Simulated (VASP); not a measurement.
Set up this calculation in VASP 6.6.1, as the native input.

| Property | Result |
| --- | --- |
| Task | single point |
| Functional | PBE |
| Potentials or basis | VASP PAW PBE potentials, release 64 (Cr_pv, Pd, N) |
| Cutoff | 600 eV |
| k mesh | 5 × 5 × 3 |
| Occupations | gaussian, width 0.15 eV |
| Spin | collinear spin, ferromagnetic start |
| Starting moments | [3.0, 0.0, 0.0, 0.0] μB |
| Dipole correction | no |
| Further INCAR settings | ALGO = Normal; EDIFF = 1e-06; NBANDS = 28 |

The structure of CrPdN2 lies in POSCAR:

```
CrPdN2
1.0
    3.4302305286      0.0000000000      0.0000000000
   -1.7151152643      2.9706667786      0.0000000000
    0.0000000000      0.0000000000      5.2148112520
Cr Pd N
1 1 2
Direct
    0.0000000000      0.0000000000      0.0000000000
    0.0000000000      0.0000000000      0.5000000000
    0.3333333333      0.6666666667      0.0000000000
    0.6666666667      0.3333333333      0.0000000000
```

The cell was generated, and may not be a known phase.

These files were run (other wordings do the same):

INCAR

```
SYSTEM = CrPdN2
  PREC = Accurate
  ENCUT = 600
  EDIFF = 1E-6
  ISMEAR = 0
  SIGMA = 0.15
  LREAL = .False.
  LASPH = .True.
  NELM = 200
  ALGO = Normal
  ISIF = 2
  LWAVE = .False.
  LCHARG = .False.
  ISPIN = 2
  MAGMOM = 3 0 0 0
  LORBIT = 11
  LMAXMIX = 4
  GGA = PE
  NBANDS = 28
  GGA_COMPAT = .False.
```

KPOINTS

```
Automatic mesh
0
Gamma
  5 5 3
  0 0 0
```

Potentials or basis: VASP PAW PBE potentials, release 64 (Cr_pv, Pd, N).

Launch:

```console
$ cat potpaw_PBE.64/Cr_pv/POTCAR potpaw_PBE.64/Pd/POTCAR potpaw_PBE.64/N/POTCAR > POTCAR
$ mpirun -np 1 vasp_std > vasp.out
```

It gave:

- Pressure: -0.1 GPa
- Net moment: -1.76 μB per cell
- Site moments: Cr -1.55; Pd -0.17; N +0.02 μB
- Valence electrons inside the program's atomic spheres: Cr 11.03; Pd 9.09; N 3.54

Caveat: the k points lie up to 0.42 Å⁻¹ apart; an empty level that is flat over the whole mesh can mark a ghost state of the potentials, or a narrow d or f band; a cell with one magnetic atom can't hold antiferromagnetic order, which such compounds often take.

Wall time 120 s on 1 thread of Intel Xeon 8481C, on a shared host, peak memory 0.22 GiB.
